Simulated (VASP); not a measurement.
A run of VASP 6.6.1 is set up as follows.

File INCAR:

```
SYSTEM = LiPb2N3
PREC = Accurate
ENCUT = 600
EDIFF = 1E-6
ISMEAR = -1
SIGMA = 0.03
LREAL = .FALSE.
LASPH = .TRUE.
NELM = 60
ALGO = Normal
ISIF = 3
LWAVE = .FALSE.
LCHARG = .FALSE.
GGA = PS
IBRION = 2
NSW = 100
EDIFFG = -0.01
```

Contents of KPOINTS:

```
regular mesh
0
G
  6 6 2
  0 0 0
```

The input POSCAR:

```
LiPb2N3
1.0
    3.6695818600      0.0000000000      0.0000000000
   -1.8347909300      3.1779511200      0.0000000000
    0.0000000000      0.0000000000      8.9822855800
Li Pb N
1 2 3
Direct
    0.0000000000      0.0000000000      0.0000000000
    0.3333333300      0.6666666700      0.6559942900
    0.6666666700      0.3333333300      0.3440057100
    0.3333333300      0.6666666700      0.1659022100
    0.6666666700      0.3333333300      0.8340977900
    0.0000000000      0.0000000000      0.5000000000
```

Potentials or basis: VASP PAW PBE potentials, release 64 (Li_sv, Pb_d, N).

The run is started by

```console
$ cat potpaw_PBE.64/Li_sv/POTCAR potpaw_PBE.64/Pb_d/POTCAR potpaw_PBE.64/N/POTCAR > POTCAR
$ mpirun -np 1 vasp_std > vasp.out
```

**Question.** Predict the space group after relaxing (to 0.1 Å).

**Answer.** P-3m1 (No. 164).

**Question.** What does it give for the band gap on the k mesh?

**Answer.** Zero (bands 23 and 24 overlap by 0.15 eV).

**Question.** Estimate the relaxed cell.

**Answer.** a = 3.382 Å, b = 3.382 Å, c = 8.034 Å, α = 90.00°, β = 90.00°, γ = 120.00°.

Step by step:
```tsv
step	energy change (eV)	largest force (eV/Å)	pressure (GPa)	volume (Å³)
1	0.0000	2.6969	-14.16	104.75
2	-2.3984	2.6309	-2.39	83.06
3	-2.5490	1.9816	6.61	77.44
4	-2.5533	2.0836	5.41	78.06
5	-2.6797	1.2295	3.02	79.82
6	-2.7478	0.4332	3.49	79.15
7	-2.7738	0.1831	-2.22	82.41
8	-2.7810	0.1463	-0.51	81.35
9	-2.7863	0.1453	-0.42	81.10
10	-2.7966	0.1424	-0.13	80.36
11	-2.7892	0.1281	0.57	78.85
12	-2.7983	0.1427	0.13	79.89
13	-2.8025	0.0207	-0.19	79.79
14	-2.8026	0.0214	-0.28	79.76
15	-2.8024	0.0355	0.43	79.32
16	-2.8028	0.0016	0.03	79.59
```

Caveat: the cutoff is under 1.25 times the usual one of these potentials, so pressure, stress and relaxed cells hold a basis-set (Pulay) error; the volume moved by over 15 % at a fixed basis, so the end points are rough; the PAW data sets were made with another functional, which shifts forces and pressure a little; spin-orbit coupling is left out, which moves the levels of the heavy elements.

The PBEsol cell relaxation behind this (6 atoms in its input) took 7.9 min on one MPI rank of AMD EPYC 7R13 (Zen 3). The host was shared with other jobs, which can slow a run.
